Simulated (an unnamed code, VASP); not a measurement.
## Two plane-wave programs on Tl

File INCAR:

```
ALGO = Normal ; DIPOL = 0.5 0.5 0.500
EDIFF = 1E-6 ; ENCUT = 520
GGA = CA ; IDIPOL = 3
ISIF = 2 ; ISMEAR = 0
LASPH = True ; LCHARG = False
LDIPOL = True ; LREAL = False
LWAVE = False ; NBANDS = 40
NELM = 100 ; PREC = Accurate
SIGMA = 0.1
```

KPOINTS

```
k-points
0
Gamma
  12 12 1
```

POSCAR

```
Tl
1.0
    3.6124296590      0.0000000000      0.0000000000
   -1.8062148295      3.1284558541      0.0000000000
    0.0000000000      0.0000000000     26.1305357194
Tl
5
Direct
    0.3333333333      0.6666666667      0.2870205219
    0.6666666667      0.3333333333      0.3935102610
    0.3333333333      0.6666666667      0.5000000000
    0.6666666667      0.3333333333      0.6064897390
    0.3333333333      0.6666666667      0.7129794781
```

Input for the unnamed code:

```yaml
crystal:
  lattice:
    - [3.612429659, 0.0, 0.0]
    - [-1.8062148295, 3.1284558541, 0.0]
    - [0.0, 0.0, 26.1305357194]
  atoms:
    - { symbol: Tl, position: [0.3333333333, 0.6666666667, 0.2870205219] }
    - { symbol: Tl, position: [0.6666666667, 0.3333333333, 0.393510261] }
    - { symbol: Tl, position: [0.3333333333, 0.6666666667, 0.5] }
    - { symbol: Tl, position: [0.6666666667, 0.3333333333, 0.606489739] }
    - { symbol: Tl, position: [0.3333333333, 0.6666666667, 0.7129794781] }
basis:
  ecutwfc: 420
kpoints:
  mp_grid: { grid: [12, 12, 1] }
hamiltonian:
  xc: lda
scf:
  occupations: { method: gaussian, width: 0.1 }
output:
  forces: true
  stress: true
  eigenvalues: true
efield:
  axis: 3
  dipole_correction: true
  ramp_width: 0.04
```

Alike in both runs: task single point; functional LDA; k mesh 12 × 12 × 1; occupations gaussian, width 0.1 eV; no spin polarisation.

|  | VASP | unnamed code |
| --- | --- | --- |
| version | VASP 6.6.1 | unnamed code |
| potentials or method | VASP PAW LDA potentials, release 64 (Tl_d) | scalar-relativistic, plane waves, PAW |
| plane-wave cutoff (eV) | 520 | 420 |
| valence electrons in the cell | 65 | 65 |

|  | VASP | unnamed code | unnamed code less VASP |
| --- | --- | --- | --- |
| gap on the k mesh at the Fermi level (eV) | none | none | - |
| rms of the force components (eV/Å) | 0.116 | 0.117 | +0.0016 |

LDA's correlation is that of Perdew and Zunger in VASP and of Perdew and Wang (1992) in the unnamed code. Atom by atom the forces differ by 0.002 eV/Å (rms over components). A gap of «none» marks a metal or a gap that the smearing closes.

Neither program's run includes spin-orbit coupling.

Run times:

|  | unnamed code | VASP |
| --- | --- | --- |
| wall time | 8.4 s | not given |
| run on | 2 threads | 1 core |
| processor | Arm Neoverse V1 | Intel Xeon 6975P-C (Granite Rapids) |
| launch command | `dft run input.yaml --threads 2 --pin off --max-ram 5632MiB --backend cpu --events-out ev --progress --plain --runs-dir out` | `mpirun -np 1 vasp_std > vasp.out` |

Each time is that of a single run on a host shared with other jobs, which can slow it. A time includes anything else that the run computed. The unnamed code was a development build. These times show the scale of the cost.
